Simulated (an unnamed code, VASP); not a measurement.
## Mo in VASP and in the unnamed code

Contents of POSCAR:

```
Mo
1.0
   -1.6629008606      1.6629008606      1.4134657315
    1.6629008606     -1.6629008606      1.4134657315
    1.6629008606      1.6629008606     -1.4134657315
Mo
1
Direct
    0.0000000000      0.0000000000      0.0000000000
```

INCAR.step1

```
  PREC = Accurate
  ENCUT = 520
  ISMEAR = 0
  SIGMA = 0.15
  LREAL = False
  LASPH = True
  NELM = 60
  NBANDS = 13
  GGA = PE
  ALGO = Normal
  EDIFF = 1E-4
  LWAVE = True
  LCHARG = False
```

The input INCAR.step2:

```
  PREC = Accurate
  ENCUT = 520
  EDIFF = 1E-6
  ISMEAR = 0
  SIGMA = 0.15
  LREAL = False
  LASPH = True
  NELM = 60
  ALGO = Normal
  ISIF = 2
  LWAVE = False
  LCHARG = False
  METAGGA = R2SCAN
  LMIXTAU = True
  NBANDS = 13
  ISTART = 1
```

File KPOINTS:

```
regular mesh
0
Gamma
  30 30 30
```

Input for the unnamed code:

```yaml
crystal:
  lattice:
    - [-1.6629008606, 1.6629008606, 1.4134657315]
    - [1.6629008606, -1.6629008606, 1.4134657315]
    - [1.6629008606, 1.6629008606, -1.4134657315]
  atoms:
    - { symbol: Mo, position: [0.0, 0.0, 0.0] }
basis:
  ecutwfc: 500
kpoints:
  mp_grid: { grid: [30, 30, 30] }
hamiltonian:
  xc: r2scan
scf:
  occupations: { method: gaussian, width: 0.15 }
output:
  forces: true
  stress: true
  eigenvalues: true
```

Alike in both runs: task single point; functional r2SCAN; k mesh 30 × 30 × 30; occupations gaussian, width 0.15 eV; no spin polarisation.

|  | VASP | unnamed code |
| --- | --- | --- |
| version | VASP 6.6.1 | unnamed code |
| potentials or method | VASP PAW PBE potentials, release 64 (Mo_sv) | scalar-relativistic, plane waves, PAW |
| plane-wave cutoff (eV) | 520 | 500 |
| valence electrons in the cell | 14 | 14 |

|  | VASP | unnamed code | unnamed code less VASP |
| --- | --- | --- | --- |
| gap on the k mesh at the Fermi level (eV) | none | none | - |
| pressure (GPa) | 4.3 | 3.1 | -1.13 |
| traceless stress, the component that is largest in VASP (GPa) | 25.27 | 25.24 | -0.034 |

VASP's potentials were made for PBE, not for r2SCAN. A gap of «none» marks a metal or a gap that the smearing closes.

Run times:

|  | VASP | unnamed code |
| --- | --- | --- |
| wall time | not given | 89 s |
| run on | 1 core | 1 thread |
| processor | virtual AMD Turin | Intel Xeon at 2.5 GHz (Skylake/Cascade Lake) |
| launch command | `mpirun -np 1 vasp_std > vasp.out` | `dft run input.yaml --threads 1 --pin off --max-ram 2560MiB --backend cpu --events-out ev --progress --plain --runs-dir out` |

Each time is that of a single run on a host shared with other jobs, which can slow it. A time includes anything else that the run computed. The unnamed code was a development build.
